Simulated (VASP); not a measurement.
# BaZrO3 (Pm-3m) in VASP: settings compared

BaZrO3 is run at these levels: PBEsol, LDA; tasks: single point.

Program: VASP 6.6.1. These are calculated values, not measurements. Logs are shortened: lines on timing, memory, paths and dates and some standing lists are left out, and cuts for length are marked.

## (1) The cell of the first run

Symmetry: Pm-3m, No. 221, cubic system. Conventional cell: a = 4.181 Å, b = 4.181 Å, c = 4.181 Å, α = 90.00°, β = 90.00°, γ = 90.00°. Within 3.9 Å of Ba (site symmetry m-3m) lie 12 O at 2.96 Å and 8 Zr at 3.62 Å. Within 2.8 Å of Zr (site symmetry m-3m) lie 6 O at 2.09 Å. Within 2.8 Å of O (site symmetry 4/mmm) lie 2 Zr at 2.09 Å.

## (2) Single point, PBEsol

File INCAR:

```
PREC     = Accurate       # precision mode
ENCUT    = 1340           # plane-wave cutoff, eV
EDIFF    = 1E-6           # SCF threshold, eV
ISMEAR   = -1             # smearing method
SIGMA    = 0.02           # smearing width, eV
LREAL    = False          # projectors in reciprocal space
LASPH    = True           # aspherical terms in the spheres
NELM     = 120            # most SCF steps
ALGO     = Normal         # electronic algorithm
ISIF     = 2              # what is computed and relaxed
LWAVE    = False          # write WAVECAR
LCHARG   = False          # write CHGCAR
GGA      = PS             # functional
NBANDS   = 28             # bands
GGA_COMPAT= False
```

File KPOINTS:

```
Automatic mesh
0
Gamma
  6 6 6
```

File POSCAR:

```
BaZrO3
1.0
    4.1806652847      0.0000000000      0.0000000000
    0.0000000000      4.1806652847      0.0000000000
    0.0000000000      0.0000000000      4.1806652847
Ba Zr O
1 1 3
Direct
    0.0000000000      0.0000000000      0.0000000000
    0.5000000000      0.5000000000      0.5000000000
    0.0000000000      0.5000000000      0.5000000000
    0.5000000000      0.0000000000      0.5000000000
    0.5000000000      0.5000000000      0.0000000000
```

Potentials or basis: VASP PAW PBE potentials, release 64 (Ba_sv, Zr_sv, O_h).

The run is started by

```bash
$ cat potpaw_PBE.64/Ba_sv/POTCAR potpaw_PBE.64/Zr_sv/POTCAR potpaw_PBE.64/O_h/POTCAR > POTCAR
$ mpirun -np 1 vasp_std > vasp.out
```

OUTCAR:

```text
PREC = Accurate
   ENCUT = 1340
   EDIFF = 1E-6
   ISMEAR = -1
   LREAL = False
   LASPH = True
   NELM = 120
   ISIF = 2
   GGA = PS

 ion  position               nearest neighbor table
   1  0.000  0.000  0.000-   3 2.96   4 2.96   5 2.96   3 2.96   4 2.96   3 2.96   5 2.96   3 2.96
                             4 2.96   5 2.96   4 2.96   5 2.96   2 3.62   2 3.62   2 3.62   2 3.62
   2  0.500  0.500  0.500-   3 2.09   4 2.09   5 2.09   5 2.09   4 2.09   3 2.09   1 3.62   1 3.62
                             1 3.62   1 3.62   1 3.62   1 3.62   1 3.62   1 3.62
   3  0.000  0.500  0.500-   2 2.09   2 2.09   1 2.96   1 2.96   1 2.96   1 2.96
   4  0.500  0.000  0.500-   2 2.09   2 2.09   1 2.96   1 2.96   1 2.96   1 2.96
   5  0.500  0.500  0.000-   2 2.09   2 2.09   1 2.96   1 2.96   1 2.96   1 2.96

  LATTYP: Found a simple cubic cell.
 ALAT       =     4.1806652847

  Lattice vectors:

 A1 = (   4.1806652847,   0.0000000000,   0.0000000000)
 A2 = (   0.0000000000,   4.1806652847,   0.0000000000)
 A3 = (   0.0000000000,   0.0000000000,   4.1806652847)

Analysis of symmetry for initial positions (statically):
=====================================================================
 Subroutine PRICEL returns:
 Original cell was already a primitive cell.

 Routine SETGRP: Setting up the symmetry group for a
 simple cubic supercell.

 Subroutine GETGRP returns: Found 48 space group operations
 (whereof 48 operations were pure point group operations)
 out of a pool of 48 trial point group operations.

The static configuration has the point symmetry O_h .

Analysis of symmetry for dynamics (positions and initial velocities):
=====================================================================
 Subroutine PRICEL returns:
 Original cell was already a primitive cell.

 Routine SETGRP: Setting up the symmetry group for a
 simple cubic supercell.

 Subroutine GETGRP returns: Found 48 space group operations
 (whereof 48 operations were pure point group operations)
 out of a pool of 48 trial point group operations.

The dynamic configuration has the point symmetry O_h .

 Subroutine INISYM returns: Found 48 space group operations
 (whereof 48 operations are pure point group operations),
 and found     1 'primitive' translations

----------------------------------------------------------------------------------------

                                     Primitive cell

  volume of cell :      73.0695

  direct lattice vectors                    reciprocal lattice vectors
     4.180665285  0.000000000  0.000000000     0.239196379  0.000000000  0.000000000
     0.000000000  4.180665285  0.000000000     0.000000000  0.239196379  0.000000000
     0.000000000  0.000000000  4.180665285     0.000000000  0.000000000  0.239196379

  length of vectors
     4.180665285  4.180665285  4.180665285     0.239196379  0.239196379  0.239196379

  position of ions in fractional coordinates (direct lattice)
     0.000000000  0.000000000  0.000000000
     0.500000000  0.500000000  0.500000000
     0.000000000  0.500000000  0.500000000
     0.500000000  0.000000000  0.500000000
     0.500000000  0.500000000  0.000000000

  ion indices of the primitive-cell ions
   primitive index   ion index
                 1           1
                 2           2
                 3           3
                 4           4
                 5           5

----------------------------------------------------------------------------------------

 KPOINTS: Automatic mesh

Automatic generation of k-mesh.
 Grid dimensions read from file:
 generate k-points for:    6    6    6

 Generating k-lattice:

  Cartesian coordinates                     Fractional coordinates (reciprocal lattice)
     0.039866063  0.000000000  0.000000000     0.166666667  0.000000000  0.000000000
     0.000000000  0.039866063  0.000000000     0.000000000  0.166666667  0.000000000
     0.000000000  0.000000000  0.039866063     0.000000000  0.000000000  0.166666667

  Length of vectors
     0.039866063  0.039866063  0.039866063

  Shift w.r.t. Gamma in fractional coordinates (k-lattice)
     0.000000000  0.000000000  0.000000000

 Subroutine IBZKPT returns following result:
 ===========================================

 Found     20 irreducible k-points:

 Following reciprocal coordinates:
            Coordinates               Weight
  0.000000  0.000000  0.000000      1.000000
  0.166667  0.000000  0.000000      6.000000
  0.333333  0.000000  0.000000      6.000000
  0.500000  0.000000  0.000000      3.000000
  0.166667  0.166667  0.000000     12.000000
  0.333333  0.166667  0.000000     24.000000
[... 12 lines left out ...]
  0.500000  0.500000  0.333333      6.000000
  0.500000  0.500000  0.500000      1.000000
   k-points           NKPTS =     20   k-points in BZ     NKDIM =     20   number of bands    NBANDS=     28
   number of dos      NEDOS =    301   number of ions     NIONS =      5
   total plane-waves  NPLWV = 125000
   dimension x,y,z NGX =    50 NGY =   50 NGZ =   50
   dimension x,y,z NGXF=   100 NGYF=  100 NGZF=  100
   ions per type =               1   1   3
   NGX,Y,Z   is equivalent  to a cutoff of  19.88, 19.88, 19.88 a.u.
   NGXF,Y,Z  is equivalent  to a cutoff of  39.77, 39.77, 39.77 a.u.
 SYSTEM =  unknown system
   PREC   = accura    normal or accurate (medium, high low for compatibility)
   ISTART =      0    job   : 0-new  1-cont  2-samecut
   ICHARG =      2    charge: 1-file 2-atom 10-const
   ISPIN  =      1    spin polarized calculation?
   LNONCOLLINEAR =      F non collinear calculations
   LSORBIT =      F    spin-orbit coupling
   LASPH  =      T    aspherical Exc in radial PAW
   ENCUT  = 1340.0 eV  98.49 Ry    9.92 a.u.  12.48 12.48 12.48*2*pi/ulx,y,z
   NELM   =    120;   NELMIN=  2; NELMDL= -5     # of ELM steps
   EDIFF  = 0.1E-05   stopping-criterion for ELM
   LREAL  =      F    real-space projection
   EDIFFG = 0.1E-04   stopping-criterion for IOM
   NSW    =      0    number of steps for IOM
   IBRION =     -1    ionic relax: 0-MD 1-quasi-New 2-CG
   NFREE  =      0    steps in history (QN), initial steepest desc. (CG)
   ISIF   =      2    stress and relaxation
   ISYM   =      2    0-nonsym 1-usesym 2-fastsym
   POTIM  = 0.5000    time-step for ionic-motion
   TEBEG  =    0.0;   TEEND  =   0.0 temperature during run
   PSTRESS=    0.0 pullay stress
   NELECT =      40.0000    total number of electrons
   NUPDOWN=      -1.0000    fix difference up-down
   EMIN   =  10.00;   EMAX   =-10.00  energy-range for DOS
   EFERMI =   0.00;   METHOD = LEGACY
   ISMEAR =    -1;   SIGMA  =   0.02  broadening in eV -4-tet -1-fermi 0-gaus
   EFERMI_NEDOS =   21; number of points for ismear=-14 and -15
   IALGO  =     38    algorithm
   IMIX   =      4    mixing-type and parameters
     AMIX     =   0.40;   BMIX     =  1.00
     AMIX_MAG =   1.60;   BMIX_MAG =  1.00
  volume/ion in A,a.u.               =      14.61        98.62
  Fermi-wavevector in a.u.,A,eV,Ry     =   1.339212  2.530744 24.401907  1.793490
  Thomas-Fermi vector in A             =   2.467622
   LORBIT       =      0    0 simple, 1 ext, 2 COOP (PROOUT), +10 PAW based schemes
   GGA     = PS    functional components
   LHFCALC =     F    Hartree Fock is set to
   AEXX    =    0.0000 exact exchange contribution
   IVDW    =     0    specifies the selected vdW correction
   LEPSILON=     F    determine dielectric tensor
   LRPA    =     F    only Hartree local field effects (RPA)
 non-spin polarized calculation
  energy-cutoff  :     1340.00
  volume of cell :       73.07
 maximum number of plane-waves:      8217
 NGX is ok and might be reduce to    50
   NGX = 25   NGY = 25   NGZ = 25

 number of electron      40.0000000 magnetization

 Free energy of the ion-electron system (eV)
  ---------------------------------------------------
  ext. energy  EPLUGINS =         0.00000000
  ---------------------------------------------------
  free energy    TOTEN  =       -43.64171635 eV

  energy without entropy =      -43.64171635  energy(sigma->0) =      -43.64171635

 E-fermi :   4.4592     XC(G=0): -11.0643

 val. band max:        4.0010904804   @ k =   0.5000   0.5000   0.5000
 cond. band min:       7.1284136182   @ k =   0.0000   0.0000   0.0000
 fundamental gap:      3.1273231378
 Fermi energy:         4.4591578577

 k-point     1 :       0.0000    0.0000    0.0000
  band No.  band energies     occupation
      1     -42.8229      2.00000
      2     -21.2136      2.00000
      3     -21.0441      2.00000
      4     -21.0441      2.00000
      5     -21.0441      2.00000
      6     -12.2968      2.00000
[... 20 lines left out ...]
     27      11.5533      0.00000
     28      11.5533      0.00000

 k-point     2 :       0.1667    0.0000    0.0000
  band No.  band energies     occupation
      1     -42.8220      2.00000
      2     -21.2867      2.00000
      3     -21.0423      2.00000
      4     -21.0423      2.00000
      5     -21.0219      2.00000
      6     -12.3066      2.00000
[... 20 lines left out ...]
     27      11.5546      0.00000
     28      12.2250      0.00000

 k-point     3 :       0.3333    0.0000    0.0000
  band No.  band energies     occupation
      1     -42.8203      2.00000
      2     -21.4177      2.00000
      3     -21.0385      2.00000
      4     -21.0385      2.00000
      5     -20.9869      2.00000
      6     -12.4204      2.00000
[... 20 lines left out ...]
     27      11.6020      0.00000
     28      11.7990      0.00000

 k-point     4 :       0.5000    0.0000    0.0000
  band No.  band energies     occupation
      1     -42.8194      2.00000
      2     -21.4791      2.00000
      3     -21.0366      2.00000
      4     -21.0366      2.00000
      5     -20.9707      2.00000
      6     -12.4841      2.00000
[... 454 lines left out ...]
     27      12.2816      0.00000
     28      12.9939      0.00000

 k-point    19 :       0.5000    0.5000    0.3333
  band No.  band energies     occupation
      1     -42.8133      2.00000
      2     -21.2921      2.00000
      3     -21.2921      2.00000
      4     -21.2273      2.00000
      5     -21.0847      2.00000
      6     -11.3280      2.00000
[... 20 lines left out ...]
     27      12.5527      0.00000
     28      13.3461      0.00000

 k-point    20 :       0.5000    0.5000    0.5000
  band No.  band energies     occupation
      1     -42.8124      2.00000
      2     -21.2895      2.00000
      3     -21.2895      2.00000
      4     -21.2895      2.00000
      5     -21.0750      2.00000
      6     -11.0303      2.00000
[... 20 lines left out ...]
     27      13.2199      0.00000
     28      13.2199      0.00000

------------------------ aborting loop because EDIFF is reached ----------------------------------------

  FORCE on cell =-STRESS in cart. coord.  units (eV):
  Direction    XX          YY          ZZ          XY          YZ          ZX
  --------------------------------------------------------------------------------------
  -------------------------------------------------------------------------------------
  Total        0.4771643      0.4771643      0.4771643     -0.0000000      0.0000000      0.0000000
  in kB       10.4626644     10.4626644     10.4626644     -0.0000000      0.0000000      0.0000000
  external PRESSURE =      10.4626644 kB  Pullay stress =       0.0000000 kB

 VOLUME and BASIS-vectors are now :
 -----------------------------------------------------------------------------
  energy-cutoff  :     1340.00
  volume of cell :       73.07
      direct lattice vectors                 reciprocal lattice vectors
     4.180665285  0.000000000  0.000000000     0.239196379  0.000000000  0.000000000
     0.000000000  4.180665285  0.000000000     0.000000000  0.239196379  0.000000000
     0.000000000  0.000000000  4.180665285     0.000000000  0.000000000  0.239196379

 POSITION                                       TOTAL-FORCE (eV/Angst)
 -----------------------------------------------------------------------------------
      0.00000      0.00000      0.00000         0.000000      0.000000      0.000000
      2.09033      2.09033      2.09033         0.000000      0.000000      0.000000
      0.00000      2.09033      2.09033         0.000000      0.000000      0.000000
      2.09033      0.00000      2.09033         0.000000      0.000000      0.000000
      2.09033      2.09033      0.00000         0.000000      0.000000      0.000000
 -----------------------------------------------------------------------------------
    total drift:                                0.000000     -0.000000      0.000000

  FREE ENERGIE OF THE ION-ELECTRON SYSTEM (eV)
  ---------------------------------------------------
  free  energy   TOTEN  =       -43.6417163481 eV

  energy  without entropy=      -43.6417163481  energy(sigma->0) =      -43.64171635
```

Run time: 2.1 min. Hardware: 1 thread of Intel Xeon Platinum 8488C (Sapphire Rapids), shared host; peak memory 0.45 GiB.

What came out:

```
Free energy            : -43.6417 eV
Pressure               : 1.0 GPa
Band gap on the k mesh : 3.13 eV (least direct gap 3.34 eV)
```

Caveat: the PAW data sets were made with another functional, which shifts forces and pressure a little; spin-orbit coupling is left out, which moves the levels of the heavy elements. A k mesh can miss the band edges.

## (3) Single point, LDA

This run uses another cell than the first one, of 14.87 Å³/atom.

File INCAR:

```
PREC     = Accurate       # precision mode
ENCUT    = 1340           # plane-wave cutoff, eV
EDIFF    = 1E-6           # SCF threshold, eV
ISMEAR   = 0              # smearing method
SIGMA    = 0.01           # smearing width, eV
LREAL    = F              # projectors in reciprocal space
LASPH    = T              # aspherical terms in the spheres
NELM     = 120            # most SCF steps
ALGO     = Normal         # electronic algorithm
ISIF     = 2              # what is computed and relaxed
LWAVE    = F              # write WAVECAR
LCHARG   = T              # write CHGCAR
GGA      = CA             # functional
LELF     = T              # ELF
LVHAR    = T            
NBANDS   = 28             # bands
GGA_COMPAT= F
```

File KPOINTS:

```
regular mesh
0
Gamma
  6 6 6
```

Changes to POSCAR since step 2:

```diff
@@ -2,5 +2,5 @@
 1.0
-    4.1806652847      0.0000000000      0.0000000000
-    0.0000000000      4.1806652847      0.0000000000
-    0.0000000000      0.0000000000      4.1806652847
+    4.2053520359      0.0000000000      0.0000000000
+    0.0000000000      4.2053520359      0.0000000000
+    0.0000000000      0.0000000000      4.2053520359
 Ba Zr O
```

Potentials or basis: VASP PAW LDA potentials, release 64 (Ba_sv, Zr_sv, O_h).

The run is started by

```bash
$ cat potpaw_LDA.64/Ba_sv/POTCAR potpaw_LDA.64/Zr_sv/POTCAR potpaw_LDA.64/O_h/POTCAR > POTCAR
$ mpirun -np 1 vasp_std > vasp.out
```

It took 3 min on 1 thread of AMD EPYC 7R43 (Zen 3), shared host; peak memory 0.38 GiB.

The run converged. Its results:

| Quantity | Value |
| --- | --- |
| Free energy | -45.7271 eV |
| Pressure | -5.5 GPa |
| Band gap on the k mesh | 3.05 eV (least direct gap 3.28 eV) |

Levels at points of the mesh, in eV from the valence-band top:
```csv
k point,band 16,band 17,band 18,band 19,band 20,band 21,band 22,band 23,band 24,band 25
"(0.00, 0.00, 0.00)",-0.99,-0.99,-0.23,-0.23,-0.23,3.05,3.05,3.05,4.51,4.51
"(0.50, 0.00, 0.00)",-1.75,-1.75,-1.70,-0.46,-0.46,3.50,5.59,5.59,6.30,6.53
"(0.50, 0.50, 0.00)",-2.43,-0.93,-0.93,-0.81,-0.08,5.56,5.56,6.34,6.41,7.57
"(0.50, 0.50, 0.50)",-2.55,-2.55,0.00,0.00,0.00,5.88,5.88,5.88,6.89,6.89
```

Caveat: the cell stands under tension; spin-orbit coupling is left out, which moves the levels of the heavy elements. A k mesh can miss the band edges.
